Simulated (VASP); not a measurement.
# Mn (P6_3/mmc) in VASP: further runs

Runs on Mn. Level: PBE. Tasks: single point, relaxation of cell and atoms.

Everything below comes from runs of VASP 6.6.1. Logs are shortened: lines on timing, memory, paths and dates and some standing lists are left out, and cuts for length are marked.

## 1. The cell of the first run

It takes space group P6_3/mmc (No. 194, hexagonal). Conventional cell: a = 2.481 Å, b = 2.481 Å, c = 4.016 Å, α = 90.00°, β = 90.00°, γ = 120.00°. Within 3.3 Å of Mn (site symmetry -6m2) lie 12 Mn at 2.47 to 2.48 Å.

This isn't the form of Mn at room conditions, which is a 58-atom cubic cell.

## 2. Single point, PBE

File INCAR:

```
SYSTEM = Mn
ALGO     = Normal         ! electronic algorithm
EDIFF    = 1E-7           ! SCF threshold, eV
ENCUT    = 520            ! plane-wave cutoff, eV
GGA      = PE             ! functional
ISIF     = 2              ! what is computed and relaxed
ISMEAR   = 0              ! smearing method
LASPH    = .TRUE.         ! aspherical terms in the spheres
LCHARG   = .FALSE.        ! write CHGCAR
LREAL    = .FALSE.        ! projectors in reciprocal space
LWAVE    = .FALSE.        ! write WAVECAR
NBANDS   = 20             ! bands
NELM     = 80             ! most SCF steps
PREC     = Accurate       ! precision mode
SIGMA    = 0.1            ! smearing width, eV
```

File KPOINTS:

```
k-points
0
G
  18 18 10
  0 0 0
```

File POSCAR:

```
Mn
1.0
    2.4813013747      0.0000000000      0.0000000000
   -1.2406506873      2.1488700249      0.0000000000
    0.0000000000      0.0000000000      4.0160528490
Mn
2
Direct
    0.3333333333      0.6666666667      0.2500000000
    0.6666666667      0.3333333333      0.7500000000
```

Potentials or basis: VASP PAW PBE potentials, release 64 (Mn_pv).

On the command line:

```bash
$ cat potpaw_PBE.64/Mn_pv/POTCAR > POTCAR
$ mpirun -np 1 vasp_std > vasp.out
```

OUTCAR:

```text
SYSTEM = Mn
   EDIFF = 1E-7
   ENCUT = 520
   GGA = PE
   ISIF = 2
   ISMEAR = 0
   LASPH = .TRUE.
   LREAL = .FALSE.
   NELM = 80
   PREC = Accurate

 ion  position               nearest neighbor table
   1  0.333  0.667  0.250-   2 2.47   2 2.47   2 2.47   2 2.47   2 2.47   2 2.47
   2  0.667  0.333  0.750-   1 2.47   1 2.47   1 2.47   1 2.47   1 2.47   1 2.47

  LATTYP: Found a hexagonal cell.
 ALAT       =     2.4813013747
 C/A-ratio  =     1.6185268303

  Lattice vectors:

 A1 = (   2.4813013747,   0.0000000000,   0.0000000000)
 A2 = (  -1.2406506873,   2.1488700249,   0.0000000000)
 A3 = (   0.0000000000,   0.0000000000,   4.0160528490)

Analysis of symmetry for initial positions (statically):
=====================================================================
 Subroutine PRICEL returns:
 Original cell was already a primitive cell.

 Routine SETGRP: Setting up the symmetry group for a
 hexagonal supercell.

 Subroutine GETGRP returns: Found 24 space group operations
 (whereof 12 operations were pure point group operations)
 out of a pool of 24 trial point group operations.

The static configuration has the point symmetry D_3d.
 The point group associated with its full space group is D_6h.

Analysis of symmetry for dynamics (positions and initial velocities):
=====================================================================
 Subroutine PRICEL returns:
 Original cell was already a primitive cell.

 Routine SETGRP: Setting up the symmetry group for a
 hexagonal supercell.

 Subroutine GETGRP returns: Found 24 space group operations
 (whereof 12 operations were pure point group operations)
 out of a pool of 24 trial point group operations.

The dynamic configuration has the point symmetry D_3d.
 The point group associated with its full space group is D_6h.

 Subroutine INISYM returns: Found 24 space group operations
 (whereof 12 operations are pure point group operations),
 and found     1 'primitive' translations

----------------------------------------------------------------------------------------

                                     Primitive cell

  volume of cell :      21.4136

  direct lattice vectors                    reciprocal lattice vectors
     2.481301375  0.000000000  0.000000000     0.403014326  0.232680429  0.000000000
    -1.240650687  2.148870025  0.000000000     0.000000000  0.465360859  0.000000000
     0.000000000  0.000000000  4.016052849     0.000000000  0.000000000  0.249000707

  length of vectors
     2.481301375  2.481301375  4.016052849     0.465360859  0.465360859  0.249000707

[... 79 lines left out ...]
   NELM   =     80;   NELMIN=  2; NELMDL= -5     # of ELM steps
   EDIFF  = 0.1E-06   stopping-criterion for ELM
   LREAL  =      F    real-space projection
   EDIFFG = 0.1E-05   stopping-criterion for IOM
   NSW    =      0    number of steps for IOM
   IBRION =     -1    ionic relax: 0-MD 1-quasi-New 2-CG
   NFREE  =      0    steps in history (QN), initial steepest desc. (CG)
   ISIF   =      2    stress and relaxation
   ISYM   =      2    0-nonsym 1-usesym 2-fastsym
   POTIM  = 0.5000    time-step for ionic-motion
   TEBEG  =    0.0;   TEEND  =   0.0 temperature during run
   PSTRESS=    0.0 pullay stress
   NELECT =      26.0000    total number of electrons
   NUPDOWN=      -1.0000    fix difference up-down
   EMIN   =  10.00;   EMAX   =-10.00  energy-range for DOS
   EFERMI =   0.00;   METHOD = LEGACY
   ISMEAR =     0;   SIGMA  =   0.10  broadening in eV -4-tet -1-fermi 0-gaus
   EFERMI_NEDOS =   21; number of points for ismear=-14 and -15
   IALGO  =     38    algorithm
   IMIX   =      4    mixing-type and parameters
     AMIX     =   0.40;   BMIX     =  1.00
     AMIX_MAG =   1.60;   BMIX_MAG =  1.00
  volume/ion in A,a.u.               =      10.71        72.25
  Fermi-wavevector in a.u.,A,eV,Ry     =   1.746504  3.300414 41.501528  3.050276
  Thomas-Fermi vector in A             =   2.817985
   LORBIT       =      0    0 simple, 1 ext, 2 COOP (PROOUT), +10 PAW based schemes
   GGA     = PE    functional components
   LHFCALC =     F    Hartree Fock is set to
   AEXX    =    0.0000 exact exchange contribution
   IVDW    =     0    specifies the selected vdW correction
   LEPSILON=     F    determine dielectric tensor
   LRPA    =     F    only Hartree local field effects (RPA)
 non-spin polarized calculation
 Gauss-broadening in eV      SIGMA  =   0.10
  energy-cutoff  :      520.00
  volume of cell :       21.41
 maximum number of plane-waves:       588
   NGX =  9   NGY =  9   NGZ = 15

 number of electron      26.0000028 magnetization

 Free energy of the ion-electron system (eV)
  ---------------------------------------------------
  ext. energy  EPLUGINS =         0.00000000
  ---------------------------------------------------
  free energy    TOTEN  =       -17.89423472 eV

  energy without entropy =      -17.87911745  energy(sigma->0) =      -17.88667609

 E-fermi :  10.4146     XC(G=0): -14.0413

 val. band max:       10.4099566939   @ k =   0.1111   0.0000   0.0000
 cond. band min:      10.4157277892   @ k =   0.2778   0.2778   0.5000
 fundamental gap:      0.0057710953
 Fermi energy:        10.4146067620

 k-point     1 :       0.0000    0.0000    0.0000
  band No.  band energies     occupation
      1     -37.8577      2.00000
      2     -37.1874      2.00000
      3     -37.1874      2.00000
      4     -37.0818      2.00000
      5     -37.0818      2.00000
      6     -37.0742      2.00000
[... 541 lines left out ...]
     19      21.7819      0.00000
     20      22.6023      0.00000

 [... further k-points ...]

------------------------ aborting loop because EDIFF is reached ----------------------------------------

  FORCE on cell =-STRESS in cart. coord.  units (eV):
  Direction    XX          YY          ZZ          XY          YZ          ZX
  --------------------------------------------------------------------------------------
  -------------------------------------------------------------------------------------
  Total       -0.0128312     -0.0128312     -0.0344100     -0.0000000      0.0000000      0.0000000
  in kB       -0.9600383     -0.9600383     -2.5745787     -0.0000000      0.0000000      0.0000000
  external PRESSURE =      -1.4982184 kB  Pullay stress =       0.0000000 kB

 VOLUME and BASIS-vectors are now :
 -----------------------------------------------------------------------------
  energy-cutoff  :      520.00
  volume of cell :       21.41
      direct lattice vectors                 reciprocal lattice vectors
     2.481301375  0.000000000  0.000000000     0.403014326  0.232680429  0.000000000
    -1.240650687  2.148870025  0.000000000     0.000000000  0.465360859  0.000000000
     0.000000000  0.000000000  4.016052849     0.000000000  0.000000000  0.249000707

 POSITION                                       TOTAL-FORCE (eV/Angst)
 -----------------------------------------------------------------------------------
     -0.00000      1.43258      1.00401         0.000000      0.000000      0.000000
      1.24065      0.71629      3.01204        -0.000000      0.000000      0.000000
 -----------------------------------------------------------------------------------
    total drift:                               -0.000000      0.000000     -0.000000

  FREE ENERGIE OF THE ION-ELECTRON SYSTEM (eV)
  ---------------------------------------------------
  free  energy   TOTEN  =       -17.8942347218 eV

  energy  without entropy=      -17.8791174508  energy(sigma->0) =      -17.88667609
```

Wall time 1.8 min (1 thread of Intel Xeon 8259CL, shared host); peak memory 0.19 GiB.

What came out:

```
Free energy            : -17.8942 eV
Pressure               : -0.1 GPa
Band gap on the k mesh : zero (bands 13 and 14 overlap by 2.17 eV)
```

Stress tensor (GPa, compression positive):
```
-0.10  0.00  0.00
 0.00 -0.10  0.00
 0.00  0.00 -0.26
```

Levels at points of the mesh, in eV from the Fermi level:
```tsv
k point	band 10	band 11	band 12	band 13	band 14	band 15	band 16	band 17
(0.00, 0.00, 0.00)	-0.94	-0.94	-0.47	-0.47	0.05	0.05	0.74	1.62
(0.50, 0.00, 0.00)	-1.34	-1.15	-0.93	-0.41	1.83	1.97	2.04	3.60
(0.00, 0.00, 0.50)	-1.53	-1.02	-1.02	-1.02	-1.02	1.20	1.20	1.20
(0.50, 0.00, 0.50)	-2.64	0.19	0.19	0.86	0.86	1.96	1.96	3.20
```

Caveat: the run has no spin polarisation.

## 3. Relaxation of cell and atoms, PBE

File INCAR:

```
PREC = Accurate ; ENCUT = 600
EDIFF = 1E-7 ; ISMEAR = 0
SIGMA = 0.1 ; LREAL = False
LASPH = True ; NELM = 80
ALGO = Normal ; ISIF = 3
LWAVE = False ; LCHARG = False
GGA = PE ; IBRION = 2
NSW = 80 ; EDIFFG = -0.01
```

File KPOINTS:

```
Automatic mesh
0
Gamma
  18 18 10
```

File POSCAR:

```
Mn
1.0
    2.4791985508      0.0000000000      0.0000000000
   -1.2395992754      2.1470489260      0.0000000000
    0.0000000000      0.0000000000      4.0291697277
Mn
2
Direct
    0.3333333333      0.6666666667      0.2500000000
    0.6666666667      0.3333333333      0.7500000000
```

Potentials or basis: VASP PAW PBE potentials, release 64 (Mn_pv).

On the command line:

```bash
$ cat potpaw_PBE.64/Mn_pv/POTCAR > POTCAR
$ mpirun -np 1 vasp_std > vasp.out
```

Run time: 6.1 min. Hardware: 1 thread of Intel Xeon 8259CL, shared host; peak memory 0.21 GiB.

The run converged. Its results:

```
Free energy                           : -17.8938 eV
Relaxed volume                        : 10.70 Å³/atom
Relaxed cell                          : a = 2.481 Å, b = 2.481 Å, c = 4.014 Å, α = 90.00°, β = 90.00°, γ = 120.00°
Space group after relaxing (to 0.1 Å) : P6_3/mmc (No. 194)
Energy gained by relaxing             : 0.2 meV/atom
Ionic steps                           : 5
Pressure after relaxing               : 0.0 GPa
Band gap on the k mesh                : zero (bands 13 and 14 overlap by 2.17 eV)
```

Step by step:
```csv
step,energy change (eV),largest force (eV/Å),pressure (GPa),volume (Å³)
1,0.0000,0.0000,-0.62,21.45
2,-0.0001,0.0000,1.06,21.32
3,-0.0003,0.0000,0.35,21.37
4,-0.0004,0.0000,-0.18,21.41
5,-0.0004,0.0000,0.01,21.40
```

Final structure:
```
CELL_PARAMETERS angstrom
2.48117 0.00000 0.00000
-1.24058 2.14876 0.00000
0.00000 0.00000 4.01371
ATOMIC_POSITIONS crystal
Mn 0.33333 0.66667 0.25000
Mn 0.66667 0.33333 0.75000
```

Levels at points of the mesh, in eV from the Fermi level:
| k point | band 10 | band 11 | band 12 | band 13 | band 14 | band 15 | band 16 | band 17 |
| --- | --- | --- | --- | --- | --- | --- | --- | --- |
| (0.00, 0.00, 0.00) | -0.94 | -0.94 | -0.47 | -0.47 | 0.05 | 0.05 | 0.75 | 1.62 |
| (0.50, 0.00, 0.00) | -1.34 | -1.16 | -0.93 | -0.41 | 1.83 | 1.98 | 2.05 | 3.61 |
| (0.00, 0.00, 0.50) | -1.53 | -1.03 | -1.03 | -1.03 | -1.03 | 1.20 | 1.20 | 1.20 |
| (0.50, 0.00, 0.50) | -2.64 | 0.19 | 0.19 | 0.86 | 0.86 | 1.96 | 1.96 | 3.20 |

Caveat: the run has no spin polarisation. Spin polarisation is off, so any magnetic state and its effect on volume and gap are missing.
